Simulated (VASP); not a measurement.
HfO2:

```
Hf O
1.0
     0.00000    2.51608    2.51608
     2.51608    0.00000    2.51608
     2.51608    2.51608    0.00000
Hf O
1 2
Direct
  0.00000 0.00000 0.00000
  0.75000 0.75000 0.75000
  0.25000 0.25000 0.25000
```

```yaml
Program: VASP 6.6.1
Task: relaxation of cell and atoms
Functional: LDA
Potentials_or_basis: VASP PAW LDA potentials, release 64 (Hf_pv, O)
Cutoff: 600 eV
k_mesh: 6 × 6 × 6
Occupations: gaussian, width 0.02 eV
Spin: no spin polarisation
```

At the start: pressure -8.4 GPa; volume 10.62 Å³/atom.

Q: How do energy, volume and symmetry change on relaxing?

A: Over 6 steps the energy falls by 8.8 meV/atom and the volume is 10.29 Å³/atom (-3.1 %); space group Fm-3m (No. 225, to 0.1 Å) before and after.

The path:
| step | energy change (eV) | largest force (eV/Å) | pressure (GPa) | volume (Å³) |
| --- | --- | --- | --- | --- |
| 1 | 0.0000 | 0.0000 | -8.43 | 31.86 |
| 2 | 0.0485 | 0.0000 | 16.41 | 29.35 |
| 3 | -0.0265 | 0.0000 | -0.13 | 30.89 |
| 4 | -0.0265 | 0.0000 | 0.04 | 30.87 |
| 5 | -0.0265 | 0.0000 | -0.05 | 30.88 |
| 6 | -0.0265 | 0.0000 | 0.00 | 30.88 |

Final structure:
```
CELL_PARAMETERS angstrom
0.00000 2.49006 2.49006
2.49006 0.00000 2.49006
2.49006 2.49006 0.00000
ATOMIC_POSITIONS crystal
Hf 0.00000 0.00000 0.00000
O 0.75000 0.75000 0.75000
O 0.25000 0.25000 0.25000
```

The LDA cell relaxation behind this (3 atoms in its input) took 43 s (wall time) on one MPI rank of Intel Xeon 8481C. The command was `mpirun -np 1 vasp_std > vasp.out`. The host was shared with other jobs, which can slow a run.
